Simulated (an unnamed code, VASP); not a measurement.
**HfN in VASP and in the unnamed code**

```xyz
2
Lattice="0.0000 2.2590 2.3268 2.2590 0.0000 2.3268 2.2590 2.2590 0.0000" Properties=species:S:1:pos:R:3 pbc="T T T"
Hf    0.0000    0.0000    0.0000
N     2.2590    2.2590    2.3268
```

Change from the starting cell: strain +0.000 along x and y, +0.030 along z, atoms carried along.

Alike in both runs: task single point; functional PBEsol; k mesh 18 × 18 × 18; occupations gaussian, width 0.15 eV; no spin polarisation.

|  | VASP | unnamed code |
| --- | --- | --- |
| version | VASP 6.6.1 | unnamed code |
| potentials or method | VASP PAW PBE potentials, release 64 (Hf_pv, N) | scalar-relativistic, plane waves, PAW |
| plane-wave cutoff (eV) | 600 | 420 |
| valence electrons in the cell | 15 | 31 |

|  | VASP | unnamed code | unnamed code less VASP |
| --- | --- | --- | --- |
| gap on the k mesh at the Fermi level (eV) | none | none | - |
| pressure (GPa) | -12.2 | -10.0 | +2.21 |
| traceless stress, the component that is largest in VASP (GPa) | -7.77 | -7.86 | -0.091 |

VASP's potentials were made for PBE, not for PBEsol. A gap of «none» marks a metal or a gap that the smearing closes. The functional is the same, so the differences come from potentials, cutoffs and numerics. VASP's potentials hold 15 valence electrons a cell and the unnamed code's 31, so a difference there can come from the potentials and not from the codes.

Neither program's run includes spin-orbit coupling.
